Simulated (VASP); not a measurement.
# Ru: single point with PBE

Ru:

```xyz
1
Lattice="2.4421 0.0000 0.0000 0.0000 2.4421 0.0000 0.0000 0.0000 2.4421" Properties=species:S:1:pos:R:3 pbc="T T T"
Ru    0.0000    0.0000    0.0000
```

This isn't the form of Ru at room conditions, which is hcp.

```
Program             : VASP 6.6.1
Task                : single point
Functional          : PBE
Potentials or basis : VASP PAW PBE potentials, release 64 (Ru_pv)
Cutoff              : 500 eV
k mesh              : 14 × 14 × 14
Occupations         : fermi-dirac, width 0.05 eV
Spin                : collinear spin, ferromagnetic start
Starting moments    : [1.0] μB
```

* Pressure: 22.8 GPa
* Band gap on the k mesh: zero (filled and empty bands overlap)
* Net moment: 0.00 μB per cell
* Valence electrons inside the program's atomic spheres: Ru 12.84

Levels at points of the mesh, in eV from the Fermi level:
Spin up:
| k point | band 3 | band 4 | band 5 | band 6 | band 7 | band 8 | band 9 | band 10 | band 11 | band 12 |
| --- | --- | --- | --- | --- | --- | --- | --- | --- | --- | --- |
| (0.00, 0.00, 0.00) | -42.43 | -7.62 | -5.95 | -5.95 | 1.85 | 1.85 | 1.85 | 10.87 | 17.29 | 17.29 |
| (0.50, 0.00, 0.00) | -42.31 | -5.10 | -4.80 | -1.13 | -1.13 | -0.37 | 2.15 | 8.16 | 10.87 | 16.49 |
| (0.50, 0.50, 0.00) | -42.19 | -6.84 | -3.94 | -0.54 | -0.54 | 4.01 | 5.99 | 5.99 | 10.87 | 14.52 |
| (0.50, 0.50, 0.50) | -43.43 | -5.32 | -5.32 | -5.32 | 4.21 | 4.21 | 8.91 | 10.87 | 13.65 | 13.65 |
Spin down:
| k point | band 5 | band 6 | band 7 | band 8 | band 9 | band 10 |
| --- | --- | --- | --- | --- | --- | --- |
| (0.00, 0.00, 0.00) | -5.95 | -5.95 | 1.86 | 1.86 | 1.86 | 10.87 |
| (0.50, 0.00, 0.00) | -4.80 | -1.13 | -1.13 | -0.37 | 2.15 | 8.16 |
| (0.50, 0.50, 0.00) | -3.94 | -0.54 | -0.54 | 4.01 | 5.99 | 5.99 |
| (0.50, 0.50, 0.50) | -5.32 | -5.32 | 4.21 | 4.21 | 8.91 | 10.87 |

Run time: 36 s on 1 thread of Intel(R) Xeon(R) Processor (Emerald Rapids) (shared host), peak memory 0.15 GiB.

Caveat: the cell stands under pressure.
